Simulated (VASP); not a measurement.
A run of VASP 6.6.1 is set up as follows.

Contents of INCAR:

```
SYSTEM = Ru
PREC = Accurate ; ENCUT = 520
EDIFF = 1E-8 ; ISMEAR = -1
SIGMA = 0.15 ; LREAL = .False.
LASPH = .True. ; NELM = 60
ALGO = Normal ; ISIF = 2
LWAVE = .False. ; LCHARG = .False.
GGA = PE ; NBANDS = 21
IBRION = 8 ; NSW = 1
```

Contents of KPOINTS:

```
regular mesh
0
Gamma
  18 18 10
  0 0 0
```

Contents of POSCAR:

```
Ru
1.0
    2.7220619745      0.0000000000      0.0000000000
   -1.3610309872      2.3573748206      0.0000000000
    0.0000000000      0.0000000000      4.2970415692
Ru
2
Direct
    0.3333333333      0.6666666667      0.2500000000
    0.6666666667      0.3333333333      0.7500000000
```

Potentials or basis: VASP PAW PBE potentials, release 64 (Ru_pv).

Launch:

```bash
$ cat potpaw_PBE.64/Ru_pv/POTCAR > POTCAR
$ mpirun -np 1 vasp_std > vasp.out
```

Estimate the highest phonon frequency at Γ.

248 cm⁻¹.

Phonon frequencies in cm⁻¹ (negative: imaginary):
| q point | frequencies |
| --- | --- |
| (0.000, 0.000, 0.000) | 0 0 0 190 190 248 |

The PBE phonon run behind this took 12 min (wall time) on one MPI rank of Intel Xeon Platinum 8488C (Sapphire Rapids). The host was shared with other jobs, which can slow a run.
